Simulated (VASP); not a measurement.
# Si4Cl (P6/mmm) in VASP: further runs, part 2 of 2

VASP 6.6.1. Earlier steps stand in the parts before.

## Step 3: Relaxation of cell and atoms, PBE

This run uses another cell than the first one, of 19.93 Å³/atom.

File INCAR:

```
ALGO = Normal
EDIFF = 1E-7
EDIFFG = -0.08
ENCUT = 500
GGA = PE
GGA_COMPAT = False
IBRION = 2
ISIF = 3
ISMEAR = 0
LASPH = True
LCHARG = False
LREAL = False
LWAVE = False
NELM = 120
NELMIN = 4
NSW = 36
PREC = Accurate
SIGMA = 0.2
```

File KPOINTS:

```
k-points
0
Gamma
  4 4 3
```

File POSCAR:

```
Si4Cl
1.0
    4.3519291300      0.0000000000      0.0000000000
   -2.1759645600      3.7688811800      0.0000000000
    0.0000000000      0.0000000000      6.0764368500
Si Cl
4 1
Direct
    0.5000000000      0.0000000000      0.0000000000
    0.0000000000      0.5000000000      0.0000000000
    0.5000000000      0.5000000000      0.0000000000
    0.0000000000      0.0000000000      0.5000000000
    0.0000000000      0.0000000000      0.0000000000
```

Potentials or basis: VASP PAW PBE potentials, release 64 (Si, Cl).

Command:

```sh
> cat potpaw_PBE.64/Si/POTCAR potpaw_PBE.64/Cl/POTCAR > POTCAR
> mpirun -np 1 vasp_std > vasp.out
```

OUTCAR:

```text
EDIFF = 1E-7
   EDIFFG = -0.08
   ENCUT = 500
   GGA = PE
   IBRION = 2
   ISIF = 3
   ISMEAR = 0
   LASPH = True
   LREAL = False
   NELM = 120
   NELMIN = 4
   NSW = 36
   PREC = Accurate

 ion  position               nearest neighbor table
   1  0.500  0.000  0.000-   3 2.18   3 2.18   5 2.18   5 2.18   2 2.18   2 2.18
   2  0.000  0.500  0.000-   5 2.18   5 2.18   3 2.18   3 2.18   1 2.18   1 2.18
   3  0.500  0.500  0.000-   1 2.18   1 2.18   2 2.18   2 2.18   5 2.18   5 2.18
   4  0.000  0.000  0.500-
   5  0.000  0.000  0.000-   2 2.18   2 2.18   1 2.18   1 2.18   3 2.18   3 2.18

  LATTYP: Found a hexagonal cell.
 ALAT       =     4.3519291300
 C/A-ratio  =     1.3962628224

  Lattice vectors:

 A1 = (   4.3519291300,   0.0000000000,   0.0000000000)
 A2 = (  -2.1759645600,   3.7688811800,   0.0000000000)
 A3 = (   0.0000000000,   0.0000000000,   6.0764368500)

Analysis of symmetry for initial positions (statically):
=====================================================================
 Subroutine PRICEL returns:
 Original cell was already a primitive cell.

 Routine SETGRP: Setting up the symmetry group for a
 hexagonal supercell.

 Subroutine GETGRP returns: Found 24 space group operations
 (whereof 24 operations were pure point group operations)
 out of a pool of 24 trial point group operations.

The static configuration has the point symmetry D_6h.

Analysis of symmetry for dynamics (positions and initial velocities):
=====================================================================
 Subroutine PRICEL returns:
 Original cell was already a primitive cell.

 Routine SETGRP: Setting up the symmetry group for a
 hexagonal supercell.

 Subroutine GETGRP returns: Found 24 space group operations
 (whereof 24 operations were pure point group operations)
 out of a pool of 24 trial point group operations.

The dynamic configuration has the point symmetry D_6h.

 Subroutine INISYM returns: Found 24 space group operations
 (whereof 24 operations are pure point group operations),
 and found     1 'primitive' translations

----------------------------------------------------------------------------------------

                                     Primitive cell

  volume of cell :      99.6651

  direct lattice vectors                    reciprocal lattice vectors
     4.351929130  0.000000000  0.000000000     0.229783154  0.132665365  0.000000000
    -2.175964560  3.768881180  0.000000000     0.000000000  0.265330731  0.000000000
     0.000000000  0.000000000  6.076436850     0.000000000  0.000000000  0.164570130

  length of vectors
     4.351929130  4.351929126  6.076436850     0.265330731  0.265330731  0.164570130

  position of ions in fractional coordinates (direct lattice)
     0.500000000  0.000000000  0.000000000
     1.000000000  0.500000000  0.000000000
     0.500000000  0.500000000  0.000000000
     0.000000000  0.000000000  0.500000000
     0.000000000  0.000000000  0.000000000

  ion indices of the primitive-cell ions
   primitive index   ion index
                 1           1
                 2           2
                 3           3
                 4           4
                 5           5

----------------------------------------------------------------------------------------

 KPOINTS: k-points

Automatic generation of k-mesh.
 Grid dimensions read from file:
 generate k-points for:    4    4    3

 Generating k-lattice:

  Cartesian coordinates                     Fractional coordinates (reciprocal lattice)
     0.057445788  0.033166341  0.000000000     0.250000000 -0.000000000  0.000000000
     0.000000000  0.066332683  0.000000000     0.000000000  0.250000000  0.000000000
     0.000000000  0.000000000  0.054856710     0.000000000  0.000000000  0.333333333

  Length of vectors
     0.066332683  0.066332683  0.054856710

  Shift w.r.t. Gamma in fractional coordinates (k-lattice)
     0.000000000  0.000000000  0.000000000

 Subroutine IBZKPT returns following result:
 ===========================================

 Found      8 irreducible k-points:

 Following reciprocal coordinates:
            Coordinates               Weight
  0.000000  0.000000  0.000000      1.000000
  0.250000 -0.000000  0.000000      6.000000
  0.500000 -0.000000  0.000000      3.000000
  0.250000  0.250000  0.000000      6.000000
  0.000000  0.000000  0.333333      2.000000
  0.250000 -0.000000  0.333333     12.000000
  0.500000 -0.000000  0.333333      6.000000
  0.250000  0.250000  0.333333     12.000000
   k-points           NKPTS =      8   k-points in BZ     NKDIM =      8   number of bands    NBANDS=     15
   number of dos      NEDOS =    301   number of ions     NIONS =      5
   total plane-waves  NPLWV =  49152
   dimension x,y,z NGX =    32 NGY =   32 NGZ =   48
   dimension x,y,z NGXF=    64 NGYF=   64 NGZF=   96
   ions per type =               4   1
   NGX,Y,Z   is equivalent  to a cutoff of  12.22, 12.22, 13.13 a.u.
   NGXF,Y,Z  is equivalent  to a cutoff of  24.45, 24.45, 26.26 a.u.
 SYSTEM =  unknown system
   PREC   = accura    normal or accurate (medium, high low for compatibility)
   ISTART =      0    job   : 0-new  1-cont  2-samecut
   ICHARG =      2    charge: 1-file 2-atom 10-const
   ISPIN  =      1    spin polarized calculation?
   LNONCOLLINEAR =      F non collinear calculations
   LSORBIT =      F    spin-orbit coupling
   LASPH  =      T    aspherical Exc in radial PAW
   ENCUT  =  500.0 eV  36.75 Ry    6.06 a.u.   7.93  7.93 11.08*2*pi/ulx,y,z
   NELM   =    120;   NELMIN=  4; NELMDL= -5     # of ELM steps
   EDIFF  = 0.1E-06   stopping-criterion for ELM
   LREAL  =      F    real-space projection
   EDIFFG = -.8E-01   stopping-criterion for IOM
   NSW    =     36    number of steps for IOM
   IBRION =      2    ionic relax: 0-MD 1-quasi-New 2-CG
   NFREE  =      1    steps in history (QN), initial steepest desc. (CG)
   ISIF   =      3    stress and relaxation
   ISYM   =      2    0-nonsym 1-usesym 2-fastsym
   POTIM  = 0.5000    time-step for ionic-motion
   TEBEG  =    0.0;   TEEND  =   0.0 temperature during run
   PSTRESS=    0.0 pullay stress
   NELECT =      23.0000    total number of electrons
   NUPDOWN=      -1.0000    fix difference up-down
   EMIN   =  10.00;   EMAX   =-10.00  energy-range for DOS
   EFERMI =   0.00;   METHOD = LEGACY
   ISMEAR =     0;   SIGMA  =   0.20  broadening in eV -4-tet -1-fermi 0-gaus
   EFERMI_NEDOS =   21; number of points for ismear=-14 and -15
   IALGO  =     38    algorithm
   IMIX   =      4    mixing-type and parameters
     AMIX     =   0.40;   BMIX     =  1.00
     AMIX_MAG =   1.60;   BMIX_MAG =  1.00
  volume/ion in A,a.u.               =      19.93       134.51
  Fermi-wavevector in a.u.,A,eV,Ry     =   1.004160  1.897588 13.719269  1.008338
  Thomas-Fermi vector in A             =   2.136758
   LORBIT       =      0    0 simple, 1 ext, 2 COOP (PROOUT), +10 PAW based schemes
   GGA     = PE    functional components
   LHFCALC =     F    Hartree Fock is set to
   AEXX    =    0.0000 exact exchange contribution
   IVDW    =     0    specifies the selected vdW correction
   LEPSILON=     F    determine dielectric tensor
   LRPA    =     F    only Hartree local field effects (RPA)
 conjugate gradient relaxation of ions
 non-spin polarized calculation
 Gauss-broadening in eV      SIGMA  =   0.20
  energy-cutoff  :      500.00
  volume of cell :       99.67
 maximum number of plane-waves:      2537
 NGX is ok and might be reduce to    32

--------------------------------------- Ionic step        1  -------------------------------------------

 number of electron      23.0000005 magnetization

 Free energy of the ion-electron system (eV)
  ---------------------------------------------------
  ext. energy  EPLUGINS =         0.00000000
  ---------------------------------------------------
  free energy    TOTEN  =       -10.52737019 eV

  energy without entropy =      -10.44420909  energy(sigma->0) =      -10.48578964

 E-fermi :   5.9548     XC(G=0):  -9.2748

 val. band max:        5.8862407919   @ k =   0.2500   0.2500   0.0000
 cond. band min:       6.0207851932   @ k =   0.2500   0.2500   0.3333
 fundamental gap:      0.1345444013
 Fermi energy:         5.9547769682

 k-point     1 :       0.0000    0.0000    0.0000
  band No.  band energies     occupation
      1     -15.1039      2.00000
      2      -5.0280      2.00000
      3      -5.0280      2.00000
      4      -4.6789      2.00000
      5      -2.6176      2.00000
      6      -1.1755      2.00000
      7      -0.9922      2.00000
      8       1.5090      2.00000
      9       1.5090      2.00000
     10       4.2858      2.00000
     11       7.4256      0.00000
     12       7.4256      0.00000
     13       7.5736      0.00000
     14       9.2903      0.00000
     15       9.2903      0.00000
[... 433 lines left out ...]
  energy  without entropy=      -16.8518647425  energy(sigma->0) =      -16.90376431

--------------------------------------- Ionic step        9  -------------------------------------------

 number of electron      23.0000003 magnetization

 Free energy of the ion-electron system (eV)
  ---------------------------------------------------
  ext. energy  EPLUGINS =         0.00000000
  ---------------------------------------------------
  free energy    TOTEN  =       -16.95932593 eV

  energy without entropy =      -16.85155185  energy(sigma->0) =      -16.90543889

 E-fermi :   4.1493     XC(G=0):  -8.7602

 val. band max:        4.1223589356   @ k =   0.2500  -0.0000   0.3333
 cond. band min:       4.2133905805   @ k =   0.5000  -0.0000   0.0000
 fundamental gap:      0.0910316449
 Fermi energy:         4.1493427495

 k-point     1 :       0.0000    0.0000    0.0000
  band No.  band energies     occupation
      1     -14.0019      2.00000
      2      -5.1955      2.00000
      3      -3.6229      2.00000
      4      -3.2797      2.00000
      5      -3.2797      2.00000
      6      -1.8543      2.00000
      7      -0.7948      2.00000
      8      -0.7948      2.00000
      9      -0.1849      2.00000
     10       3.2385      2.00000
     11       5.0154      0.00000
     12       5.0154      0.00000
     13       6.2392      0.00000
     14       6.2392      0.00000
     15       6.6554      0.00000
[... 156 lines left out ...]
  FREE ENERGIE OF THE ION-ELECTRON SYSTEM (eV)
  ---------------------------------------------------
  free  energy   TOTEN  =       -16.9593259279 eV

  energy  without entropy=      -16.8515518521  energy(sigma->0) =      -16.90543889

 reached required accuracy - stopping structural energy minimisation
```

OSZICAR:

```text
N       E                     dE             d eps       ncg     rms          rms(c)
DAV:   1     0.101887217717E+03    0.10189E+03   -0.91743E+03   240   0.120E+03
DAV:   2    -0.455922620274E+01   -0.10645E+03   -0.10442E+03   356   0.199E+02
DAV:   3    -0.126971555287E+02   -0.81379E+01   -0.80096E+01   324   0.545E+01
[... 129 lines left out ...]
DAV:   7    -0.169593258489E+02   -0.68075E-06   -0.50291E-06   240   0.132E-02    0.279E-03
DAV:   8    -0.169593257160E+02    0.13290E-06   -0.43774E-07   233   0.425E-03    0.223E-03
DAV:   9    -0.169593258212E+02   -0.10517E-06   -0.24288E-07   204   0.283E-03    0.142E-03
DAV:  10    -0.169593259290E+02   -0.10785E-06   -0.16869E-08   120   0.862E-04    0.777E-04
DAV:  11    -0.169593259279E+02    0.11265E-08   -0.10325E-08   120   0.611E-04
   9 F= -.16959326E+02 E0= -.16905439E+02  d E =-.947347E+00
```

Wall time 79 s (1 thread of Intel Xeon 8481C, shared host); peak memory 0.21 GiB.

Results:

```
Free energy                           : -16.9593 eV
Relaxed volume                        : 24.56 Å³/atom
Relaxed cell                          : a = 5.465 Å, b = 5.465 Å, c = 4.749 Å, α = 90.00°, β = 90.00°, γ = 120.00°
Space group after relaxing (to 0.1 Å) : P6/mmm (No. 191)
Energy gained by relaxing             : 1286.4 meV/atom
Ionic steps                           : 9
Pressure after relaxing               : -0.3 GPa
Band gap on the k mesh                : zero (an odd number of electrons rules out a gap without spin polarisation)
```

Step by step:
```csv
step,energy change (eV),largest force (eV/Å),pressure (GPa),volume (Å³)
1,0.0000,0.0000,34.38,99.67
2,-5.2367,0.0000,-4.54,170.28
3,-5.4552,0.0000,-1.21,144.92
4,-5.4836,0.0000,-1.90,150.34
5,-5.4846,0.0000,-2.06,151.50
6,-5.7772,0.0000,-2.26,144.65
7,-6.4303,0.0000,-0.47,123.54
8,-6.4283,0.0000,0.03,121.63
9,-6.4320,0.0000,-0.29,122.82
```

Final structure:
```
Si Cl
1.0
     5.46451    0.00000    0.00000
    -2.73226    4.73241    0.00000
     0.00000    0.00000    4.74945
Si Cl
4 1
Direct
  0.50000 0.00000 0.00000
  0.00000 0.50000 0.00000
  0.50000 0.50000 0.00000
  0.00000 0.00000 0.50000
  0.00000 0.00000 0.00000
```

Levels at points of the mesh, in eV from the Fermi level:
```csv
k point,band 7,band 8,band 9,band 10,band 11,band 12,band 13,band 14,band 15
"(0.00, 0.00, 0.00)",-4.94,-4.94,-4.33,-0.91,0.87,0.87,2.09,2.09,2.51
"(0.50, 0.00, 0.00)",-4.43,-2.93,-2.23,-0.95,0.06,0.22,0.65,0.99,1.82
```

Caveat: the k points lie up to 0.44 Å⁻¹ apart in the final cell, too coarse for converged energies and pressures of a metal; the volume moved by over 15 % at a fixed basis, so the end points are rough; an odd number of electrons without spin polarisation forces a metal; a magnetic or distorted state may lie lower.

The gap in the log of VASP goes by the Fermi energy; the results here count the filled bands.